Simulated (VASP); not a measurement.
# Si5Ge (P3m1) in VASP: a series of runs, part 2 of 2

VASP 6.6.1.

### 3 Single point, PBE

File INCAR:

```
PREC = Accurate ; ENCUT = 500
EDIFF = 1E-6 ; ISMEAR = -1
SIGMA = 0.2 ; LREAL = False
LASPH = True ; NELM = 120
ALGO = Normal ; ISIF = 2
LWAVE = False ; LCHARG = False
GGA = PE ; NBANDS = 26
GGA_COMPAT = False
```

File KPOINTS:

```
Automatic mesh
0
Gamma
  6 6 2
```

File POSCAR:

```
Si5Ge
1.0
    3.8731228747      0.0000000000      0.0000000000
   -1.9365614373      3.3542228015      0.0000000000
    0.0000000000      0.0000000000      9.4848246374
Si Ge
5 1
Direct
    0.0000000000      0.0000000000     -0.0032504489
    0.6666666667      0.3333333333      0.6665279476
    0.3333333333      0.6666666667      0.3366787532
    0.6666666667      0.3333333333      0.9153029420
    0.3333333333      0.6666666667      0.5846298178
    0.0000000000      0.0000000000      0.2501109882
```

Potentials or basis: VASP PAW PBE potentials, release 64 (Si, Ge_d).

Started as:

```console
$ cat potpaw_PBE.64/Si/POTCAR potpaw_PBE.64/Ge_d/POTCAR > POTCAR
$ mpirun -np 1 vasp_std > vasp.out
```

OUTCAR:

```text
PREC = Accurate
   ENCUT = 500
   EDIFF = 1E-6
   ISMEAR = -1
   LREAL = False
   LASPH = True
   NELM = 120
   ISIF = 2
   GGA = PE

 ion  position               nearest neighbor table
   1  0.000  0.000  0.997-   4 2.37   4 2.37   4 2.37   6 2.40
   2  0.667  0.333  0.667-   4 2.36   5 2.37   5 2.37   5 2.37
   3  0.333  0.667  0.337-   5 2.35   6 2.38   6 2.38   6 2.38
   4  0.667  0.333  0.915-   2 2.36   1 2.37   1 2.37   1 2.37
   5  0.333  0.667  0.585-   3 2.35   2 2.37   2 2.37   2 2.37
   6  0.000  0.000  0.250-   3 2.38   3 2.38   3 2.38   1 2.40

  LATTYP: Found a hexagonal cell.
 ALAT       =     3.8731228747
 C/A-ratio  =     2.4488829671

  Lattice vectors:

 A1 = (   3.8731228747,   0.0000000000,   0.0000000000)
 A2 = (  -1.9365614373,   3.3542228015,   0.0000000000)
 A3 = (   0.0000000000,   0.0000000000,   9.4848246374)

Analysis of symmetry for initial positions (statically):
=====================================================================
 Subroutine PRICEL returns:
 Original cell was already a primitive cell.

 Routine SETGRP: Setting up the symmetry group for a
 hexagonal supercell.

 Subroutine GETGRP returns: Found  6 space group operations
 (whereof  6 operations were pure point group operations)
 out of a pool of 24 trial point group operations.

The static configuration has the point symmetry C_3v.

Analysis of symmetry for dynamics (positions and initial velocities):
=====================================================================
 Subroutine PRICEL returns:
 Original cell was already a primitive cell.

 Routine SETGRP: Setting up the symmetry group for a
 hexagonal supercell.

 Subroutine GETGRP returns: Found  6 space group operations
 (whereof  6 operations were pure point group operations)
 out of a pool of 24 trial point group operations.

[... 114 lines left out ...]
   IALGO  =     38    algorithm
   IMIX   =      4    mixing-type and parameters
     AMIX     =   0.40;   BMIX     =  1.00
     AMIX_MAG =   1.60;   BMIX_MAG =  1.00
  volume/ion in A,a.u.               =      20.54       138.59
  Fermi-wavevector in a.u.,A,eV,Ry     =   1.065795  2.014060 15.455113  1.135919
  Thomas-Fermi vector in A             =   2.201358
   LORBIT       =      0    0 simple, 1 ext, 2 COOP (PROOUT), +10 PAW based schemes
   GGA     = PE    functional components
   LHFCALC =     F    Hartree Fock is set to
   AEXX    =    0.0000 exact exchange contribution
   IVDW    =     0    specifies the selected vdW correction
   LEPSILON=     F    determine dielectric tensor
   LRPA    =     F    only Hartree local field effects (RPA)
 non-spin polarized calculation
  energy-cutoff  :      500.00
  volume of cell :      123.22
 maximum number of plane-waves:      3162
   NGX = 15   NGY = 15   NGZ = 35

 number of electron      33.9999993 magnetization

 Free energy of the ion-electron system (eV)
  ---------------------------------------------------
  ext. energy  EPLUGINS =         0.00000000
  ---------------------------------------------------
  free energy    TOTEN  =       -31.54239969 eV

  energy without entropy =      -31.48638421  energy(sigma->0) =      -31.51439195

 E-fermi :   5.9049     XC(G=0):  -9.4931

 val. band max:        5.6548422549   @ k =   0.0000   0.0000   0.0000
 cond. band min:       6.3095526829   @ k =   0.5000   0.0000   0.0000
 fundamental gap:      0.6547104280
 Fermi energy:         5.9048621259

 k-point     1 :       0.0000    0.0000    0.0000
  band No.  band energies     occupation
      1     -18.5415      2.00000
      2     -18.5369      2.00000
      3     -18.5369      2.00000
      4     -18.5099      2.00000
      5     -18.5099      2.00000
      6      -6.4781      2.00000
[... 395 lines left out ...]
     25      11.6156      0.00000
     26      11.8814      0.00000

------------------------ aborting loop because EDIFF is reached ----------------------------------------

  FORCE on cell =-STRESS in cart. coord.  units (eV):
  Direction    XX          YY          ZZ          XY          YZ          ZX
  --------------------------------------------------------------------------------------
  -------------------------------------------------------------------------------------
  Total        1.2785259      1.2785259      0.9847015      0.0000000     -0.0000000      0.0000000
  in kB       16.6240801     16.6240801     12.8036170      0.0000000     -0.0000000      0.0000000
  external PRESSURE =      15.3505924 kB  Pullay stress =       0.0000000 kB

 VOLUME and BASIS-vectors are now :
 -----------------------------------------------------------------------------
  energy-cutoff  :      500.00
  volume of cell :      123.22
      direct lattice vectors                 reciprocal lattice vectors
     3.873122875  0.000000000  0.000000000     0.258189588  0.149065828  0.000000000
    -1.936561437  3.354222802  0.000000000     0.000000000  0.298131656  0.000000000
     0.000000000  0.000000000  9.484824637     0.000000000  0.000000000  0.105431575

 POSITION                                       TOTAL-FORCE (eV/Angst)
 -----------------------------------------------------------------------------------
      0.00000      0.00000      9.45399         0.000000     -0.000000     -0.096199
      1.93656      1.11807      6.32190         0.000000     -0.000000     -0.016026
     -0.00000      2.23615      3.19334         0.000000     -0.000000      0.101271
      1.93656      1.11807      8.68149         0.000000     -0.000000      0.008457
     -0.00000      2.23615      5.54511         0.000000      0.000000      0.025188
      0.00000      0.00000      2.37226        -0.000000     -0.000000     -0.022691
 -----------------------------------------------------------------------------------
    total drift:                               -0.000000     -0.000000      0.000140

  FREE ENERGIE OF THE ION-ELECTRON SYSTEM (eV)
  ---------------------------------------------------
  free  energy   TOTEN  =       -31.5423996864 eV

  energy  without entropy=      -31.4863842104  energy(sigma->0) =      -31.51439195
```

stdout:

```text
POSCAR found type information on POSCAR SiGe
 POSCAR found :  2 types and       6 ions
 scaLAPACK will be used
 LDA part: xc-table for (Slater+PW92), standard interpolation
 POSCAR, INCAR and KPOINTS ok, starting setup
 FFT: planning ... GRIDC
 FFT: planning ... GRID_SOFT
 FFT: planning ... GRID
 WAVECAR not read
 entering main loop
```

Run time: 29 s. Hardware: 1 thread of Intel Xeon Platinum 8488C (Sapphire Rapids), shared host; peak memory 0.23 GiB.

What came out:

| Property | Result |
| --- | --- |
| Free energy | -31.5424 eV |
| Pressure | 1.5 GPa |
| Largest force | 0.101 eV/Å |
| Band gap on the k mesh | 0.65 eV (least direct gap 1.48 eV) |

Forces in eV/Å, atoms in the order of the input:
```
Si   0.000  0.000 -0.096
Si   0.000  0.000 -0.016
Si   0.000  0.000  0.101
Si   0.000  0.000  0.008
Si   0.000  0.000  0.025
Ge   0.000  0.000 -0.023
```

### 4 Single point, PBE

File INCAR:

```
SYSTEM = Si5Ge
ALGO = Normal
EDIFF = 1E-6
ENCUT = 500
GGA = PE
GGA_COMPAT = .False.
ISIF = 2
ISMEAR = 0
LASPH = .True.
LCHARG = .False.
LREAL = .False.
LWAVE = .False.
NBANDS = 26
NELM = 120
PREC = Accurate
SIGMA = 0.05
```

File KPOINTS:

```
k-points
0
Gamma
  6 6 2
  0 0 0
```

POSCAR is that of step 3.

Started as:

```console
$ cat potpaw_PBE.64/Si/POTCAR potpaw_PBE.64/Ge_d/POTCAR > POTCAR
$ mpirun -np 1 vasp_std > vasp.out
```

Wall time 34 s (1 thread of Intel Xeon Platinum 8488C (Sapphire Rapids), shared host); peak memory 0.23 GiB.

It converged, with:

```yaml
Free_energy: -31.5273 eV
Pressure: 1.6 GPa
Largest_force: 0.078 eV/Å
Band_gap_on_the_k_mesh: 0.65 eV (least direct gap 1.47 eV)
```

Forces on the atoms (eV/Å):
```
Si   0.000  0.000 -0.078
Si   0.000  0.000 -0.006
Si   0.000  0.000  0.078
Si   0.000  0.000 -0.004
Si   0.000  0.000  0.011
Ge   0.000  0.000 -0.002
```

Stress tensor (GPa, compression positive):
```
1.73 0.00 0.00
0.00 1.73 0.00
0.00 0.00 1.34
```

Levels at points of the mesh, in eV from the valence-band top:
```tsv
k point	band 14	band 15	band 16	band 17	band 18	band 19	band 20	band 21
(0.00, 0.00, 0.00)	-0.98	-0.04	0.00	0.00	1.47	1.49	2.50	2.50
(0.50, 0.00, 0.00)	-2.90	-2.80	-1.89	-1.77	0.65	0.74	1.88	2.10
(0.00, 0.00, 0.50)	-0.60	-0.60	-0.36	-0.36	1.27	2.10	2.14	3.06
(0.50, 0.00, 0.50)	-2.68	-2.56	-1.26	-1.26	0.91	1.17	1.26	2.63
```

### 5 Single point, PBE

File INCAR:

```
SYSTEM = Si5Ge
PREC = Accurate
ENCUT = 500
EDIFF = 1E-6
ISMEAR = 0
SIGMA = 0.01
LREAL = .False.
LASPH = .True.
NELM = 120
ALGO = Normal
ISIF = 2
LWAVE = .False.
LCHARG = .False.
GGA = PE
NBANDS = 26
GGA_COMPAT = .False.
```

File KPOINTS:

```
Automatic mesh
0
Gamma
  5 5 5
  0 0 0
```

POSCAR is that of step 4.

Started as:

```console
$ cat potpaw_PBE.64/Si/POTCAR potpaw_PBE.64/Ge_d/POTCAR > POTCAR
$ mpirun -np 1 vasp_std > vasp.out
```

Run time: 62 s. Hardware: 1 thread of Intel Xeon Platinum 8488C (Sapphire Rapids), shared host; peak memory 0.24 GiB.

Results (log left out):

| Quantity | Value |
| --- | --- |
| Free energy | -31.4653 eV |
| Pressure | 1.6 GPa |
| Largest force | 0.085 eV/Å |
| Band gap on the k mesh | 0.54 eV (least direct gap 1.44 eV) |

Forces on the atoms (eV/Å):
```
Si   0.000  0.000 -0.085
Si   0.000  0.000 -0.017
Si   0.000  0.000  0.069
Si   0.000  0.000  0.006
Si   0.000  0.000  0.022
Ge   0.000  0.000  0.005
```

Stress tensor (GPa, compression positive):
```
1.83 0.00 0.00
0.00 1.83 0.00
0.00 0.00 1.23
```

Levels at points of the mesh, in eV from the valence-band top:
```tsv
k point	band 15	band 16	band 17	band 18	band 19	band 20
(0.00, 0.00, 0.00)	-0.04	0.00	0.00	1.47	1.49	2.49
```

Caveat: an odd mesh through Γ misses points on the zone boundary, where band edges can lie.

### 6 Single point, PBE

File INCAR:

```
PREC = Accurate
ENCUT = 500
EDIFF = 1E-6
ISMEAR = 0
SIGMA = 0.01
LREAL = False
LASPH = True
NELM = 120
ALGO = Normal
ISIF = 2
LWAVE = False
LCHARG = False
GGA = PE
NBANDS = 26
ISYM = 0
GGA_COMPAT = False
```

File KPOINTS:

```
regular mesh
0
Gamma
  6 6 2
```

POSCAR is that of step 5.

Potentials or basis: VASP PAW PBE potentials, release 64 (Si, Ge_d).

Started as:

```console
$ cat potpaw_PBE.64/Si/POTCAR potpaw_PBE.64/Ge_d/POTCAR > POTCAR
$ mpirun -np 1 vasp_std > vasp.out
```

It took 80 s on 1 thread of Intel Xeon Platinum 8488C (Sapphire Rapids), shared host; peak memory 0.28 GiB.

Results (log left out):

```
Free energy            : -31.5273 eV
Pressure               : 1.6 GPa
Largest force          : 0.078 eV/Å
Band gap on the k mesh : 0.65 eV (least direct gap 1.47 eV)
```

Forces on the atoms (eV/Å):
```
Si   0.000  0.000 -0.078
Si   0.000  0.000 -0.006
Si   0.000  0.000  0.078
Si   0.000  0.000 -0.004
Si   0.000  0.000  0.011
Ge   0.000  0.000 -0.002
```

Stress tensor (GPa, compression positive):
```
1.69 0.00 0.00
0.00 1.69 0.00
0.00 0.00 1.31
```

Levels at points of the mesh, in eV from the valence-band top:
```
           k point  band 15  band 16  band 17  band 18  band 19  band 20
(0.00, 0.00, 0.00)    -0.04     0.00     0.00     1.47     1.49     2.50
(0.50, 0.00, 0.00)    -2.80    -1.89    -1.77     0.65     0.74     1.88
(0.00, 0.50, 0.00)    -2.80    -1.89    -1.77     0.65     0.74     1.88
(0.50, 0.50, 0.00)    -2.80    -1.89    -1.77     0.65     0.74     1.88
(0.00, 0.00, 0.50)    -0.60    -0.36    -0.36     1.27     2.09     2.14
(0.50, 0.00, 0.50)    -2.56    -1.26    -1.26     0.91     1.17     1.26
(0.00, 0.50, 0.50)    -2.56    -1.26    -1.26     0.91     1.17     1.26
(0.50, 0.50, 0.50)    -2.56    -1.26    -1.26     0.91     1.17     1.26
```

### 7 Summary

| level | k mesh | smearing | gap on the mesh (eV) | pressure (GPa) | largest force (eV/Å) |
| --- | --- | --- | --- | --- | --- |
| PBE+D4 | 6 × 6 × 2 | gaussian 0.01 eV | 0.65 | -0.9 | 0.08 |
| PBE | 6 × 6 × 2 | fermi-dirac 0.2 eV | 0.65 | 1.5 | 0.10 |
| PBE | 6 × 6 × 2 | gaussian 0.05 eV | 0.65 | 1.6 | 0.08 |
| PBE | 5 × 5 × 5 | gaussian 0.01 eV | 0.54 | 1.6 | 0.09 |
| PBE | 6 × 6 × 2 | gaussian 0.01 eV | 0.65 | 1.6 | 0.08 |

Alike in all rows: task single point; potentials or basis VASP PAW PBE potentials, release 64 (Si, Ge_d); no spin polarisation; cell as given; cutoff (eV) 500.

The pressure there spans -0.9 GPa (PBE+D4) to 1.6 GPa (PBE); a positive pressure means that this level wants a larger cell, a negative one a smaller.

Caveats: an odd mesh through Γ misses points on the zone boundary, where band edges can lie (at least some runs).

Total energies depend on the potentials used, so only differences within one code and one set of settings carry meaning.
